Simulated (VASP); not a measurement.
Wanted: the native input for a VASP 6.6.1 run.

- Task: single point
- Functional: PBE
- Potentials or basis: VASP PAW PBE potentials, release 64 (Si, C)
- Cutoff: 600 eV
- k mesh: 7 × 7 × 7
- Occupations: gaussian, width 0.2 eV
- Spin: no spin polarisation
- Dipole correction: no
- Further INCAR settings: ALGO = Normal; EDIFF = 1e-06; NBANDS = 16

The structure of SiC3 lies in POSCAR:

```
SiC3
1.0
   -1.8355968794      1.8355968794      3.8253272167
    1.8355968794     -1.8355968794      3.8253272167
    1.8355968794      1.8355968794     -3.8253272167
Si C
1 3
Direct
    0.0000000000      0.0000000000      0.0000000000
    0.5000000000      0.5000000000      0.0000000000
    0.5000000000      0.0000000000      0.5000000000
    0.0000000000      0.5000000000      0.5000000000
```

The cell was generated, and may not be a known phase.

These files were run (other wordings do the same):

INCAR

```
SYSTEM = SiC3
ALGO = Normal
EDIFF = 1E-6
ENCUT = 600
GGA = PE
GGA_COMPAT = .FALSE.
ISIF = 2
ISMEAR = 0
LASPH = .TRUE.
LCHARG = .TRUE.
LELF = .TRUE.
LREAL = .FALSE.
LVHAR = .TRUE.
LWAVE = .FALSE.
NBANDS = 16
NELM = 120
PREC = Accurate
SIGMA = 0.2
```

KPOINTS

```
k-points
0
G
  7 7 7
  0 0 0
```

Potentials or basis: VASP PAW PBE potentials, release 64 (Si, C).

Run with:

```bash
$ cat potpaw_PBE.64/Si/POTCAR potpaw_PBE.64/C/POTCAR > POTCAR
$ mpirun -np 1 vasp_std > vasp.out
```

Results of the run:

```yaml
Pressure: 0.1 GPa
Band_gap_on_the_k_mesh: zero (bands 8 and 9 overlap by 1.17 eV)
```

It used 74 s of CPU time on 1 thread of Intel(R) Xeon(R) Processor (Emerald Rapids) (shared host).
